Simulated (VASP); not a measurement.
# Al16CN16 (a cell with a defect) in VASP: a series of runs, part 3 of 3

VASP 6.6.1. Earlier steps stand in the parts before.

## Step 4: Single point, HSE06

File POSCAR:

```
Al16CN16
1.0
    6.2595139100      0.0000000600      0.0000000000
   -3.1297570100      5.4208980300      0.0000000000
    0.0000000000      0.0000000000     10.0348065900
Al N C
16 16 1
Direct
    0.3348304700      0.1764320300      0.2534812300
    0.1764725000      0.3346392000      0.5050632000
    0.3439812700      0.1668758600      0.7566881700
    0.1757248500      0.3353364400      1.0018847600
    0.3087377800      0.6724282300      0.2607336400
    0.1805536800      0.8409202200      0.5069004700
    0.3413335200      0.6648204200      0.7518757700
    0.1794468500      0.8330622200      1.0048993300
    0.8385610000      0.2023074400      0.2607427700
    0.6701893300      0.3305615900      0.5068950300
    0.8460374500      0.1694299100      0.7519644000
    0.6780764900      0.3316461800      1.0048817800
    0.8435503700      0.6675707400      0.2695625200
    0.6763399600      0.8348497700      0.5060545600
    0.8486678100      0.6621610900      0.7473279100
    0.6843912400      0.8260243700      0.9767715700
    0.3399547200      0.1710913400      0.4431203400
    0.1656304300      0.3454377200      0.1941910600
    0.3427972400      0.1683503600      0.9457012100
    0.1792557000      0.3314419800      0.6919460200
    0.3419290700      0.6706204100      0.4453182600
    0.1527029900      0.8416226200      0.1970295600
    0.3406066600      0.6638947800      0.9380915400
    0.1842102700      0.8366303200      0.6922862000
    0.8405645300      0.1693309300      0.4453276200
    0.6696069600      0.3584610300      0.1969239400
    0.8469959600      0.1699784900      0.9382186800
    0.6741705200      0.3265041400      0.6922577300
    0.8437079300      0.6674164000      0.4549170400
    0.5792232400      0.9320000800      0.1712451900
    0.8532390800      0.6576783400      0.9314955500
    0.6791998300      0.8316137100      0.6945683200
   -0.3003334000     -0.1892469300      0.1676426600
```

File INCAR.step1:

```
PREC = Accurate ; ENCUT = 520
EDIFF = 1E-5 ; ISMEAR = -1
SIGMA = 0.01 ; LREAL = Auto
LASPH = T ; NELM = 120
ALGO = Normal ; ISIF = 2
LWAVE = T ; LCHARG = F
GGA = PE ; NBANDS = 88
GGA_COMPAT = F ; ISYM = -1
```

File INCAR.step2:

```
PREC = Accurate ; ENCUT = 520
EDIFF = 1E-6 ; ISMEAR = -1
SIGMA = 0.01 ; LREAL = Auto
LASPH = T ; NELM = 120
ALGO = Normal ; ISIF = 2
LWAVE = F ; LCHARG = F
GGA = PE ; LHFCALC = T
HFSCREEN = 0.2079 ; PRECFOCK = Fast
ISTART = 1 ; NBANDS = 88
GGA_COMPAT = F ; ISYM = -1
```

File KPOINTS:

```
explicit points
1
Reciprocal
  0.25000000   0.25000000   0.25000000 1
```

Potentials or basis: VASP PAW PBE potentials, release 64 (Al, N, C).

On the command line:

```bash
$ cat potpaw_PBE.64/Al/POTCAR potpaw_PBE.64/N/POTCAR potpaw_PBE.64/C/POTCAR > POTCAR
$ cp INCAR.step1 INCAR
$ mpirun -np 1 vasp_std > vasp.out
$ cp INCAR.step2 INCAR
$ mpirun -np 1 vasp_std > vasp.out
```

OUTCAR:

```text
PREC = Accurate
   ENCUT = 520
   EDIFF = 1E-6
   ISMEAR = -1
   LREAL = Auto
   LASPH = T
   NELM = 120
   ISIF = 2
   GGA = PE
   LHFCALC = T
   HFSCREEN = 0.2079
   PRECFOCK = Fast
   ISTART = 1
   ISYM = -1

 ion  position               nearest neighbor table
   1  0.335  0.176  0.253-  22 1.90  26 1.90  17 1.90  18 1.93   2 3.05   4 3.06   9 3.08   5 3.08
                            12 3.11   8 3.11  10 3.13   6 3.13  13 3.13  13 3.14   5 3.19   9 3.19
   2  0.176  0.335  0.505-  20 1.88  17 1.88  25 1.92  21 1.92   1 3.05   7 3.06  11 3.06   5 3.07
                             9 3.07  10 3.10   6 3.10   3 3.11  14 3.13  14 3.13   6 3.16  10 3.16
   3  0.344  0.167  0.757-  19 1.90  20 1.90  28 1.90  24 1.90   4 3.06   6 3.07  10 3.07   8 3.08
                            12 3.08   2 3.11  11 3.13   7 3.13  15 3.13  15 3.13   7 3.13  11 3.14
   4  0.176  0.335  0.002-  23 1.89  27 1.89  19 1.90  18 1.93   1 3.06   3 3.06  11 3.08   7 3.08
                            12 3.10   8 3.10  16 3.14  16 3.14   8 3.16  12 3.16   5 3.18   9 3.18
   5  0.309  0.672  0.261-  21 1.86  22 1.88  30 1.89  18 1.90  33 2.34  13 2.90   9 2.94   6 2.95
                             8 3.01   2 3.07   1 3.08  14 3.17   4 3.18   1 3.19   9 3.32  13 3.36
   6  0.181  0.841  0.507-  24 1.86  29 1.90  17 1.90  21 1.90   5 2.95  13 3.00  15 3.01   7 3.06
                            10 3.06   3 3.07   2 3.10  14 3.12   1 3.13  14 3.14   2 3.16  10 3.19
   7  0.341  0.665  0.752-  23 1.87  24 1.88  20 1.90  32 1.92  16 2.93   2 3.06   6 3.06  14 3.06
                            15 3.08   4 3.08  11 3.10   8 3.11   3 3.13   3 3.13  11 3.16  15 3.18
   8  0.179  0.833  0.005-  23 1.91  19 1.91  31 1.92  22 1.94   5 3.01   3 3.08  16 3.09   4 3.10
                             7 3.11   1 3.11  12 3.12  12 3.14  15 3.15   4 3.16  16 3.20  13 3.22
   9  0.839  0.202  0.261-  25 1.86  26 1.88  30 1.89  18 1.90  33 2.35  13 2.90   5 2.94  10 2.95
                            12 3.01   2 3.07   1 3.08  14 3.17   4 3.18   1 3.19   5 3.32  13 3.36
  10  0.670  0.331  0.507-  28 1.86  29 1.90  25 1.90  17 1.90   9 2.95  13 3.00  15 3.01  11 3.06
                             6 3.06   3 3.07   2 3.10  14 3.12   1 3.13  14 3.14   2 3.16   6 3.19
  11  0.846  0.169  0.752-  27 1.87  28 1.88  20 1.90  32 1.92  16 2.93   2 3.06  14 3.06  10 3.06
                            15 3.08   4 3.08   7 3.10  12 3.11   3 3.13   3 3.14   7 3.16  15 3.18
  12  0.678  0.332  0.005-  19 1.91  27 1.91  31 1.92  26 1.94   9 3.01   3 3.08  16 3.09   4 3.10
                            11 3.11   1 3.11   8 3.12   8 3.14  15 3.14   4 3.16  16 3.20  13 3.22
  13  0.844  0.668  0.270-  22 1.83  26 1.83  29 1.86  33 1.86   5 2.90   9 2.90  14 2.99  10 3.00
                             6 3.00   1 3.13   1 3.14   8 3.22  12 3.22   9 3.36   5 3.36
  14  0.676  0.835  0.506-  29 1.89  32 1.89  21 1.91  25 1.91  13 2.99  15 3.06  11 3.06   7 3.06
                            10 3.12   6 3.12   2 3.13   2 3.13   6 3.14  10 3.14   9 3.17   5 3.17
  15  0.849  0.662  0.747-  31 1.85  24 1.90  28 1.90  32 1.91  16 2.91  10 3.01   6 3.01  14 3.06
                             7 3.08  11 3.08   3 3.13   3 3.13  12 3.14   8 3.15  11 3.18   7 3.18
  16  0.684  0.826  0.977-  31 1.88  23 1.90  27 1.91  33 1.92  30 2.26  15 2.91   7 2.93  11 2.93
                            12 3.09   8 3.09   4 3.14   4 3.14   8 3.20  12 3.20
  17  0.340  0.171  0.443-   2 1.88   6 1.90  10 1.90   1 1.90
  18  0.166  0.345  0.194-   5 1.90   9 1.90   1 1.93   4 1.93
  19  0.343  0.168  0.946-   4 1.90   3 1.90  12 1.91   8 1.91
  20  0.179  0.331  0.692-   2 1.88   3 1.90  11 1.90   7 1.90
  21  0.342  0.671  0.445-   5 1.86   6 1.90  14 1.91   2 1.92
  22  0.153  0.842  0.197-  13 1.83   5 1.88   1 1.90   8 1.94
[... 8 lines left out ...]
  31  0.853  0.658  0.931-  15 1.85  16 1.88  12 1.92   8 1.92
  32  0.679  0.832  0.695-  14 1.89  15 1.91   7 1.92  11 1.92
  33  0.700  0.811  0.168-  30 1.31  13 1.86  16 1.92   5 2.34   9 2.35

IMPORTANT INFORMATION: All symmetrisations will be switched off!
NOSYMM: (Re-)initialisation of all symmetry stuff for point group C_1.

----------------------------------------------------------------------------------------

                                     Primitive cell

  volume of cell :     340.5029
[... 112 lines left out ...]
   NSW    =      0    number of steps for IOM
   IBRION =     -1    ionic relax: 0-MD 1-quasi-New 2-CG
   NFREE  =      0    steps in history (QN), initial steepest desc. (CG)
   ISIF   =      2    stress and relaxation
   ISYM   =     -1    0-nonsym 1-usesym 2-fastsym
   POTIM  = 0.5000    time-step for ionic-motion
   TEBEG  =    0.0;   TEEND  =   0.0 temperature during run
   PSTRESS=    0.0 pullay stress
   NELECT =     132.0000    total number of electrons
   NUPDOWN=      -1.0000    fix difference up-down
   EMIN   =  10.00;   EMAX   =-10.00  energy-range for DOS
   EFERMI =   0.00;   METHOD = LEGACY
   ISMEAR =    -1;   SIGMA  =   0.01  broadening in eV -4-tet -1-fermi 0-gaus
   EFERMI_NEDOS =   21; number of points for ismear=-14 and -15
   IALGO  =     38    algorithm
   IMIX   =      1    mixing-type and parameters
     AMIX     =   0.40;   BMIX     =  1.00
     AMIX_MAG =   1.60;   BMIX_MAG =  1.00
  volume/ion in A,a.u.               =      10.32        69.63
  Fermi-wavevector in a.u.,A,eV,Ry     =   1.193693  2.255752 19.386971  1.424902
  Thomas-Fermi vector in A             =   2.329701
   LORBIT       =      0    0 simple, 1 ext, 2 COOP (PROOUT), +10 PAW based schemes
   GGA     = PE    functional components
   LHFCALC =     T    Hartree Fock is set to
   PRECFOCK=fast      Normal, Fast or Accurate (Low or Medium for compatibility)
   ENCUT4O =  -1.0   cutoff for four orbital integrals eV
   NKREDX  =     1    reduce k-point grid by
   NKREDY  =     1    reduce k-point grid by
   NKREDZ  =     1    reduce k-point grid by
   AEXX    =    0.2500 exact exchange contribution
   HFSCREEN=    0.2079 screening length (either q_TF or 0.3 A-1)
   HFSCREENC=   0.2079 screening length for correlation (either q_TF or 0.3 A-1)
   ENCUTFOCK=  -1.0 apply spherical cutoff to Coloumb kernel
   IVDW    =     0    specifies the selected vdW correction
   LEPSILON=     F    determine dielectric tensor
   LRPA    =     F    only Hartree local field effects (RPA)
 non-spin polarized calculation
  energy-cutoff  :      520.00
  volume of cell :      340.50
 maximum number of plane-waves:      9148
 NGX is ok and might be reduce to    48

 number of electron     132.0000001 magnetization

 Free energy of the ion-electron system (eV)
  ---------------------------------------------------
  ext. energy  EPLUGINS =         0.00000000
  ---------------------------------------------------
  free energy    TOTEN  =      -286.75402377 eV

  energy without entropy =     -286.75402377  energy(sigma->0) =     -286.75402377

 E-fermi :   7.7103     XC(G=0):  -9.0433

 val. band max:        7.4092418410   @ k =   0.2500   0.2500   0.2500
 cond. band min:       9.6558628341   @ k =   0.2500   0.2500   0.2500
 fundamental gap:      2.2466209932
 Fermi energy:         7.7102769222

 k-point     1 :       0.2500    0.2500    0.2500
  band No.  band energies     occupation
      1     -13.4771      2.00000
      2     -10.8415      2.00000
      3     -10.3593      2.00000
      4     -10.2308      2.00000
      5     -10.1055      2.00000
      6      -9.7691      2.00000
[... 70 lines left out ...]
     77      13.6544      0.00000
     78      13.9245      0.00000
 [bands above 78 left out]

------------------------ aborting loop because EDIFF is reached ----------------------------------------

  FORCE on cell =-STRESS in cart. coord.  units (eV):
  Direction    XX          YY          ZZ          XY          YZ          ZX
  --------------------------------------------------------------------------------------
  -------------------------------------------------------------------------------------
  Total        2.4795728     -9.1567951     11.3747788    -10.0890392      1.3154275     -2.1103473
  in kB       11.6671986    -43.0857067     53.5220436    -47.4722193      6.1895154     -9.9298724
  external PRESSURE =       7.3678452 kB  Pullay stress =       0.0000000 kB

 VOLUME and BASIS-vectors are now :
 -----------------------------------------------------------------------------
  energy-cutoff  :      520.00
  volume of cell :      340.50
      direct lattice vectors                 reciprocal lattice vectors
     6.259513910  0.000000060  0.000000000     0.159756813  0.092235641  0.000000000
    -3.129757010  5.420898030  0.000000000    -0.000000002  0.184471279  0.000000000
     0.000000000  0.000000000 10.034806590     0.000000000  0.000000000  0.099653141

 POSITION                                       TOTAL-FORCE (eV/Angst)
 -----------------------------------------------------------------------------------
      1.54369      0.95642      2.54364         0.050368     -0.027000     -0.018899
      0.05729      1.81404      5.06821         0.015420     -0.004175      0.043669
      1.63087      0.90462      7.59322         0.003679     -0.003481      0.019581
      0.05043      1.81782      0.01891        -0.011284      0.005071     -0.002898
     -0.17199      3.64516      2.61641        -0.061039      0.092652     -0.048106
     -1.50170      4.55854      5.08665         0.001578     -0.005500      0.047674
[... 25 lines left out ...]
      1.64871      4.50809      6.96986         0.001508     -0.003371     -0.049407
      1.84211      4.39501      1.68226        -0.277933      0.161341     -0.066801
 -----------------------------------------------------------------------------------
    total drift:                                0.000699     -0.000752      0.040387

  FREE ENERGIE OF THE ION-ELECTRON SYSTEM (eV)
  ---------------------------------------------------
  free  energy   TOTEN  =      -286.7540237693 eV

  energy  without entropy=     -286.7540237693  energy(sigma->0) =     -286.75402377
```

It took 9.3 min on 1 thread of Intel Xeon 8259CL, shared host; peak memory 0.61 GiB.

Results:

| Quantity | Value |
| --- | --- |
| Free energy | -286.7540 eV |
| Pressure | 0.7 GPa |
| Largest force | 0.476 eV/Å |
| Band gap on the k mesh | 2.25 eV |

Forces on the atoms (eV/Å):
```
Al   0.050 -0.027 -0.019
Al   0.015 -0.004  0.044
Al   0.004 -0.003  0.020
Al  -0.011  0.005 -0.003
Al  -0.061  0.093 -0.048
Al   0.002 -0.005  0.048
Al  -0.004  0.011  0.045
Al  -0.016 -0.011  0.020
Al  -0.106  0.003 -0.051
Al   0.006  0.002  0.050
Al  -0.014  0.001  0.040
Al   0.000  0.018  0.023
Al   0.093 -0.052 -0.083
Al   0.002  0.003  0.074
Al  -0.006  0.001  0.073
Al  -0.006  0.003  0.068
N   -0.009  0.003  0.018
N   -0.032  0.016  0.035
N   -0.009  0.004 -0.040
N   -0.007  0.007 -0.030
N   -0.039  0.001 -0.045
N    0.014 -0.066  0.084
N    0.026  0.002 -0.053
N   -0.001 -0.029 -0.051
N   -0.015  0.029 -0.049
N    0.064  0.017  0.083
N    0.006 -0.016 -0.057
N    0.024  0.015 -0.050
N   -0.026  0.014 -0.111
N    0.394 -0.225  0.143
N   -0.059  0.032 -0.061
N    0.002 -0.003 -0.049
C   -0.278  0.161 -0.067
```

Caveat: the PAW data sets were made with another functional, which shifts forces and pressure a little.

## Step 5: Overview

| level | cell | grid for exact exchange (PRECFOCK) | share of exact exchange | screening parameter | gap on the mesh (eV) | pressure (GPa) | largest force (eV/Å) |
| --- | --- | --- | --- | --- | --- | --- | --- |
| PBE | as given, atomic positions A | - | - | - | - | 7.0 | 0.15 |
| HSE06 | as given, atomic positions A | Fast | 0.25 | 0.2079 1/Å | 1.78 | 1.5 | 0.64 |
| HSE06 | as given, atomic positions B | Fast | 0.25 | 0.2079 1/Å | 2.25 | 0.7 | 0.48 |

Alike in all rows: task single point; potentials or basis VASP PAW PBE potentials, release 64 (Al, N, C); no spin polarisation; k mesh 1 × 1 × 1, shifted; cutoff (eV) 520; smearing fermi-dirac 0.01 eV.

The pressure there spans 0.7 GPa (HSE06) to 7.0 GPa (PBE); a positive pressure means that this level wants a larger cell, a negative one a smaller.

Caveats: the PAW data sets were made with another functional, which shifts forces and pressure a little (at least some runs).

Total energies depend on the potentials used, so only differences within one code and one set of settings carry meaning.
